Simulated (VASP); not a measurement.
Input of a VASP 6.6.1 run:

The input POSCAR:

```
I
1.0
    3.0116658800      0.0000000000      0.0000000000
   -1.5058329400      2.6081791598      0.0000000000
    0.0000000000      0.0000000000      5.1234025233
I
2
Direct
    0.3333333333      0.6666666667      0.2500000000
    0.6666666667      0.3333333333      0.7500000000
```

INCAR.step1

```
SYSTEM = I
PREC = Accurate
ENCUT = 520
ISMEAR = -1
SIGMA = 0.05
LREAL = .False.
LASPH = .True.
NELM = 60
NBANDS = 14
GGA = PE
ALGO = Normal
EDIFF = 1E-4
LWAVE = .True.
LCHARG = .False.
```

File INCAR.step2:

```
SYSTEM = I
PREC = Accurate
ENCUT = 520
EDIFF = 1E-6
ISMEAR = -1
SIGMA = 0.05
LREAL = .False.
LASPH = .True.
NELM = 60
ALGO = Normal
ISIF = 2
LWAVE = .False.
LCHARG = .False.
METAGGA = R2SCAN
LMIXTAU = .True.
NBANDS = 14
ISTART = 1
```

The input KPOINTS:

```
Automatic mesh
0
Gamma
  7 7 4
  0 0 0
```

Potentials or basis: VASP PAW PBE potentials, release 64 (I).

Run with:

```sh
$ cat potpaw_PBE.64/I/POTCAR > POTCAR
$ cp INCAR.step1 INCAR
$ mpirun -np 1 vasp_std > vasp.out
$ cp INCAR.step2 INCAR
$ mpirun -np 1 vasp_std > vasp.out
```

Predict the pressure.

59.8 GPa.

What does it give for the band gap on the k mesh?

Zero (bands 7 and 8 overlap by 6.03 eV).

Caveat: the cell stands under pressure; the PAW data sets were made with another functional, which shifts forces and pressure a little; spin-orbit coupling is left out, which moves the levels of the heavy elements.

Cost: the r2SCAN single point behind this (2 atoms in its input) took 47 s of wall time on one MPI rank of Intel Xeon Platinum 8259CL (Skylake/Cascade Lake). The host was shared, so the time is rough.
